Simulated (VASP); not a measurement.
# Hf8HO16 (a cell with a defect) in VASP: notebook, part 2 of 3

VASP 6.6.1. Earlier steps stand in the parts before.

## (3) Single point, r2SCAN

Contents of POSCAR:

```
Hf8HO16
1.0
   -0.8929106200      5.2124939800      5.2775973300
    4.2687115500      0.0000000000      5.2725637200
    5.1616221700      5.2124939800     -0.0050336100
Hf O H
8 16 1
Direct
    0.4442170300      0.2722422200      0.0038141100
    0.9328969000      0.7736612200      0.5172491100
    0.0025260000      0.7826420300      0.9471273500
    0.4939358200      0.3150212400      0.4238479300
    0.0492390500      0.2382100900      0.4946462700
    0.5411601200      0.7323929800      0.9939163600
    0.4898835500      0.7323042200      0.5482454800
    0.9852648800      0.2278693300      0.0543481400
    0.1304127800      0.8473648900      0.6050170700
    0.6584829000      0.3187767500      0.0935763100
    0.1069829300      0.4227366500      0.1322187000
    0.6009530100      0.9285490200      0.6249599900
    0.3691332500      0.6610611600      0.8738166700
    0.8676398100      0.1631276200      0.3879354200
    0.3825979500      0.0986890600      0.3595611700
    0.8847108000      0.5895840400      0.8690796000
    0.2993063400      0.0356104800      0.0413254200
    0.7966399300      0.5332223900      0.5507043300
    0.0409855000      0.1132580500      0.8090769600
    0.5770163400      0.6200498100      0.2949849600
    0.1727799100      0.4524477000      0.5142358600
    0.6932285100      0.9745646200      0.9542082700
    0.4587268600      0.3844416100      0.6880635800
    0.9607337800      0.8678798300      0.2025170600
    0.3470807800      0.5790851800      0.2049634000
```

Contents of INCAR.step1:

```
SYSTEM = Hf8HO16
  ALGO = Normal
  EDIFF = 1E-5
  ENCUT = 580
  GGA = PE
  GGA_COMPAT = .FALSE.
  ISMEAR = -1
  LASPH = .TRUE.
  LCHARG = .FALSE.
  LREAL = .FALSE.
  LWAVE = .TRUE.
  NBANDS = 106
  NELECT = 178.0
  NELM = 120
  PREC = Accurate
  SIGMA = 0.01
```

Contents of INCAR.step2:

```
SYSTEM = Hf8HO16
  ALGO = Normal
  EDIFF = 1E-6
  ENCUT = 580
  GGA_COMPAT = .FALSE.
  ISIF = 2
  ISMEAR = -1
  ISTART = 1
  LASPH = .TRUE.
  LCHARG = .TRUE.
  LELF = .TRUE.
  LMIXTAU = .TRUE.
  LREAL = .FALSE.
  LVHAR = .TRUE.
  LWAVE = .FALSE.
  METAGGA = R2SCAN
  NBANDS = 106
  NELECT = 178.0
  NELM = 120
  PREC = Accurate
  SIGMA = 0.01
```

Contents of KPOINTS:

```
Automatic mesh
0
Gamma
  1 1 1
  0.25 0.25 0.25
```

Potentials or basis: VASP PAW PBE potentials, release 64 (Hf_pv, O, H).

Launch:

```bash
cat potpaw_PBE.64/Hf_pv/POTCAR potpaw_PBE.64/O/POTCAR potpaw_PBE.64/H/POTCAR > POTCAR
cp INCAR.step1 INCAR
mpirun -np 1 vasp_std > vasp.out
cp INCAR.step2 INCAR
mpirun -np 1 vasp_std > vasp.out
```

OUTCAR:

```text
SYSTEM = Hf8HO16
   EDIFF = 1E-6
   ENCUT = 580
   ISIF = 2
   ISMEAR = -1
   ISTART = 1
   LASPH = .TRUE.
   LREAL = .FALSE.
   METAGGA = R2SCAN
   NELECT = 178.0
   NELM = 120
   PREC = Accurate

 ion  position               nearest neighbor table
   1  0.444  0.272  0.004-  22 2.05  23 2.07  10 2.15  11 2.18  17 2.20  13 2.23  15 2.28   4 3.40
                             6 3.41   8 3.44   7 3.45   3 3.48   6 3.49   5 3.59
   2  0.933  0.774  0.517-  24 2.05  21 2.07  12 2.13   9 2.15  18 2.18  14 2.25  16 2.27   7 3.36
                             5 3.38   3 3.43   8 3.46   6 3.52   5 3.57   4 3.59   4 3.86
   3  0.003  0.783  0.947-  22 2.04  24 2.06  19 2.12  11 2.13   9 2.20  16 2.23  13 2.35   8 3.38
                             5 3.42   2 3.43   1 3.48   6 3.49   8 3.54   7 3.59
   4  0.494  0.315  0.424-  25 2.01  21 2.05  23 2.08  20 2.14  10 2.22  15 2.27  12 2.29  14 2.42
                             6 3.20   7 3.32   1 3.40   5 3.40   8 3.51   2 3.59   7 3.66   2 3.86
   5  0.049  0.238  0.495-  19 2.06  18 2.06  21 2.13  14 2.14  15 2.16   9 2.24  11 2.33   2 3.38
                             4 3.40   3 3.42   7 3.45   8 3.49   2 3.57   1 3.59
   6  0.541  0.732  0.994-  25 1.93  17 2.05  20 2.08  13 2.14  16 2.20  22 2.27  10 2.36  12 2.38
                             4 3.20   1 3.41   7 3.44   8 3.47   3 3.49   1 3.49   2 3.52
   7  0.490  0.732  0.548-  18 2.04  20 2.06  13 2.09  15 2.17  23 2.20  12 2.21   9 2.32   4 3.32
                             2 3.36   6 3.44   1 3.45   5 3.45   3 3.59   4 3.66
   8  0.985  0.228  0.054-  17 2.06  19 2.08  16 2.14  10 2.14  14 2.14  24 2.26  11 2.27   3 3.38
                             1 3.44   2 3.46   6 3.47   5 3.49   4 3.51   3 3.54
   9  0.130  0.847  0.605-   2 2.15   3 2.20   5 2.24   7 2.32
  10  0.658  0.319  0.094-   8 2.14   1 2.15   4 2.22   6 2.36
  11  0.107  0.423  0.132-   3 2.13   1 2.18   8 2.27   5 2.33
  12  0.601  0.929  0.625-   2 2.13   7 2.21   4 2.29   6 2.38
  13  0.369  0.661  0.874-   7 2.09   6 2.14   1 2.23   3 2.35
  14  0.868  0.163  0.388-   5 2.14   8 2.14   2 2.25   4 2.42
  15  0.383  0.099  0.360-   5 2.16   7 2.17   4 2.27   1 2.28
  16  0.885  0.590  0.869-   8 2.14   6 2.20   3 2.23   2 2.27
  17  0.299  0.036  0.041-   6 2.05   8 2.06   1 2.20
  18  0.797  0.533  0.551-   7 2.04   5 2.06   2 2.18
  19  0.041  0.113  0.809-   5 2.06   8 2.08   3 2.12
  20  0.577  0.620  0.295-   7 2.06   6 2.08   4 2.14
  21  0.173  0.452  0.514-   4 2.05   2 2.07   5 2.13
  22  0.693  0.975  0.954-   3 2.04   1 2.05   6 2.27
  23  0.459  0.384  0.688-   1 2.07   4 2.08   7 2.20
  24  0.961  0.868  0.203-   2 2.05   3 2.06   8 2.26
  25  0.347  0.579  0.205-   6 1.93   4 2.01

  LATTYP: Found a base centered monoclinic cell.
 ALAT       =    10.3232492488
 B/A-ratio  =     1.0098552993
 C/A-ratio  =     0.6571515129
 COS(beta)  =    -0.6284796796

  Lattice vectors:

 A1 = (  -5.1616221700,   5.2124939800,   0.0050336100)
 A2 = (  -5.1616221700,  -5.2124939800,   0.0050336100)
 A3 = (   4.2687115500,   0.0000000000,   5.2725637200)

Analysis of symmetry for initial positions (statically):
=====================================================================
 Subroutine PRICEL returns:
 Original cell was already a primitive cell.

 Routine SETGRP: Setting up the symmetry group for a
 base centered monoclinic supercell.

 Subroutine GETGRP returns: Found  1 space group operations
 (whereof  1 operations were pure point group operations)
 out of a pool of  4 trial point group operations.

The static configuration has the point symmetry C_1 .

Analysis of symmetry for dynamics (positions and initial velocities):
=====================================================================
 Subroutine PRICEL returns:
 Original cell was already a primitive cell.

 Routine SETGRP: Setting up the symmetry group for a
 base centered monoclinic supercell.

[... 121 lines left out ...]
   ISPIN  =      1    spin polarized calculation?
   LNONCOLLINEAR =      F non collinear calculations
   LSORBIT =      F    spin-orbit coupling
   LASPH  =      T    aspherical Exc in radial PAW
   ENCUT  =  580.0 eV  42.63 Ry    6.53 a.u.  14.67 13.32 14.40*2*pi/ulx,y,z
   NELM   =    120;   NELMIN=  2; NELMDL=  0     # of ELM steps
   EDIFF  = 0.1E-05   stopping-criterion for ELM
   LREAL  =      F    real-space projection
   EDIFFG = 0.1E-04   stopping-criterion for IOM
   NSW    =      0    number of steps for IOM
   IBRION =     -1    ionic relax: 0-MD 1-quasi-New 2-CG
   NFREE  =      0    steps in history (QN), initial steepest desc. (CG)
   ISIF   =      2    stress and relaxation
   ISYM   =      2    0-nonsym 1-usesym 2-fastsym
   POTIM  = 0.5000    time-step for ionic-motion
   TEBEG  =    0.0;   TEEND  =   0.0 temperature during run
   PSTRESS=    0.0 pullay stress
   NELECT =     178.0000    total number of electrons
   NUPDOWN=      -1.0000    fix difference up-down
   EMIN   =  10.00;   EMAX   =-10.00  energy-range for DOS
   EFERMI =   0.00;   METHOD = LEGACY
   ISMEAR =    -1;   SIGMA  =   0.01  broadening in eV -4-tet -1-fermi 0-gaus
   EFERMI_NEDOS =   21; number of points for ismear=-14 and -15
   IALGO  =     38    algorithm
   IMIX   =      4    mixing-type and parameters
     AMIX     =   0.40;   BMIX     =  1.00
     AMIX_MAG =   1.60;   BMIX_MAG =  1.00
  volume/ion in A,a.u.               =      11.36        76.64
  Fermi-wavevector in a.u.,A,eV,Ry     =   1.401112  2.647717 26.709781  1.963114
  Thomas-Fermi vector in A             =   2.524005
   LORBIT       =      0    0 simple, 1 ext, 2 COOP (PROOUT), +10 PAW based schemes
   METAGGA = R2SCAN    functional components
   LHFCALC =     F    Hartree Fock is set to
   AEXX    =    0.0000 exact exchange contribution
   IVDW    =     0    specifies the selected vdW correction
   LEPSILON=     F    determine dielectric tensor
   LRPA    =     F    only Hartree local field effects (RPA)
 non-spin polarized calculation
  energy-cutoff  :      580.00
  volume of cell :      283.94
 maximum number of plane-waves:      9010
 NGX is ok and might be reduce to    60
   NGX = 29   NGY = 27   NGZ = 29

 number of electron     178.0000006 magnetization

 Free energy of the ion-electron system (eV)
  ---------------------------------------------------
  ext. energy  EPLUGINS =         0.00000000
  ---------------------------------------------------
  free energy    TOTEN  =      -546.54058415 eV

  energy without entropy =     -546.54058415  energy(sigma->0) =     -546.54058415

 E-fermi :   3.8082     XC(G=0): -12.1132

 val. band max:        3.5174107278   @ k =   0.2500   0.2500   0.2500
 cond. band min:       7.4609045467   @ k =  -0.0000  -0.2500  -0.0000
 fundamental gap:      3.9434938189
 Fermi energy:         3.8081629476

 k-point     1 :       0.2500    0.2500    0.2500
  band No.  band energies     occupation
      1     -28.0466      2.00000
      2     -28.0270      2.00000
      3     -27.9985      2.00000
      4     -27.9816      2.00000
      5     -27.9571      2.00000
      6     -27.9496      2.00000
[... 93 lines left out ...]
    100       8.8329      0.00000
    101       9.0040      0.00000

 k-point     2 :      -0.0000   -0.2500   -0.0000
  band No.  band energies     occupation
      1     -28.0353      2.00000
      2     -28.0250      2.00000
      3     -27.9998      2.00000
      4     -27.9878      2.00000
      5     -27.9692      2.00000
      6     -27.9494      2.00000
[... 93 lines left out ...]
    100       8.8541      0.00000
    101       9.0795      0.00000
 [bands above 101 left out]

------------------------ aborting loop because EDIFF is reached ----------------------------------------

  FORCE on cell =-STRESS in cart. coord.  units (eV):
  Direction    XX          YY          ZZ          XY          YZ          ZX
  --------------------------------------------------------------------------------------
  -------------------------------------------------------------------------------------
  Total       -5.4503299     -3.5149693     -9.5241739      0.1704612      2.7887472     -2.1306179
  in kB      -30.7543821    -19.8337920    -53.7417168      0.9618552     15.7359647    -12.0223619
  external PRESSURE =     -34.7766303 kB  Pullay stress =       0.0000000 kB

 VOLUME and BASIS-vectors are now :
 -----------------------------------------------------------------------------
  energy-cutoff  :      580.00
  volume of cell :      283.94
      direct lattice vectors                 reciprocal lattice vectors
    -0.892910620  5.212493980  5.277597330    -0.096792351  0.095923372  0.078363895
     4.268711550  0.000000000  5.272563720     0.096977163 -0.095923372  0.111147536
     5.161622170  5.212493980 -0.005033610     0.096792351  0.095923372 -0.078363895

 POSITION                                       TOTAL-FORCE (eV/Angst)
 -----------------------------------------------------------------------------------
      0.78516      2.33536      3.77979        -0.192915     -0.055330     -0.004972
      5.13939      7.55888      9.00003        -0.207549     -0.060918     -0.114841
      8.22733      4.95006      4.13509         0.145608      0.041546      0.206175
      3.09144      4.78394      4.26563         0.197521      0.012890      0.077879
      3.52606      2.83500      1.51335         0.149229      0.146090      0.024516
      7.77339      8.00158      6.71261         0.246476      0.138902     -0.052305
[... 17 lines left out ...]
      3.89220      6.06344      9.64530         0.023324      0.084982     -0.008041
      3.21998      2.87753      4.88398        -0.085368      0.068354      0.119386
 -----------------------------------------------------------------------------------
    total drift:                                0.000715      0.000120     -0.000675

  FREE ENERGIE OF THE ION-ELECTRON SYSTEM (eV)
  ---------------------------------------------------
  free  energy   TOTEN  =      -546.5405841546 eV

  energy  without entropy=     -546.5405841546  energy(sigma->0) =     -546.54058415
```

It took 10 min on 1 thread of Intel Xeon 8481C, shared host; peak memory 0.53 GiB.

Results:

```yaml
Free_energy: -546.5406 eV
Largest_force: 0.383 eV/Å
```

Forces in eV/Å, atoms in the order of the input:
```
Hf  -0.193 -0.055 -0.005
Hf  -0.208 -0.061 -0.115
Hf   0.146  0.042  0.206
Hf   0.198  0.013  0.078
Hf   0.149  0.146  0.025
Hf   0.246  0.139 -0.052
Hf  -0.164  0.156 -0.132
Hf  -0.079 -0.071 -0.294
O    0.107 -0.077 -0.063
O    0.057  0.002  0.048
O   -0.128 -0.047  0.036
O   -0.224  0.013 -0.020
O   -0.134  0.003  0.044
O   -0.168  0.062  0.059
O    0.116 -0.040  0.025
O    0.139  0.012 -0.007
O    0.033  0.059  0.214
O    0.021  0.002  0.155
O    0.033 -0.142 -0.094
O    0.202 -0.292 -0.143
O   -0.066 -0.118 -0.023
O   -0.022 -0.010 -0.083
O    0.001  0.113  0.029
O    0.023  0.085 -0.008
H   -0.085  0.068  0.119
```

Levels at points of the mesh, in eV from the Fermi level:
| k point | band 86 | band 87 | band 88 | band 89 | band 90 | band 91 | band 92 | band 93 |
| --- | --- | --- | --- | --- | --- | --- | --- | --- |
| (0.25, 0.25, 0.25) | -1.84 | -1.81 | -1.37 | -0.29 | 3.69 | 3.88 | 3.98 | 4.23 |

Caveat: the k points lie up to 0.55 Å⁻¹ apart; the cell carries a net charge on a neutralising background, which shifts energy and pressure; the cell is charged against a uniform background, so pressure and absolute levels hang on convention; the PAW data sets were made with another functional, which shifts forces and pressure a little; spin-orbit coupling is left out, which moves the levels of the heavy elements.

[end of part 2 of 3]
